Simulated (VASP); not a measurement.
A run of VASP 6.6.1:

INCAR

```
PREC = Accurate
ENCUT = 400
EDIFF = 1E-6
ISMEAR = 0
SIGMA = 0.01
LREAL = False
LASPH = True
NELM = 120
ALGO = Normal
ISIF = 2
LWAVE = False
LCHARG = False
LDIPOL = True
IDIPOL = 3
DIPOL = 0.5 0.5 0.297
NBANDS = 20
GGA_COMPAT = False
NELMDL = -8
```

The input KPOINTS:

```
regular mesh
0
Gamma
  12 12 1
```

Contents of POSCAR:

```
SnSeS
1.0
    3.6726056542      0.0000000000      0.0000000000
   -1.8363028271      3.1805697946      0.0000000000
    0.0000000000      0.0000000000     30.3293154784
Sn S Se
1 1 1
Direct
    0.3333333333      0.6666666667      0.2984291851
    0.6666666667      0.3333333333      0.3503638057
    0.6666666667      0.3333333333      0.2414348161
```

Potentials or basis: VASP PAW LDA potentials, release 64 (Sn_d, S, Se).

Launch:

```console
$ cat potpaw_LDA.64/Sn_d/POTCAR potpaw_LDA.64/S/POTCAR potpaw_LDA.64/Se/POTCAR > POTCAR
$ mpirun -np 1 vasp_std > vasp.out
```

Hardware: 1 thread of Intel(R) Xeon(R) Processor (Emerald Rapids), with other jobs on the host.

Estimate the wall time of this run.

Run time: 2.1 min on 1 thread of Intel(R) Xeon(R) Processor (Emerald Rapids), on a shared host, peak memory 0.31 GiB. Counts: scf iterations 25, k points 19.
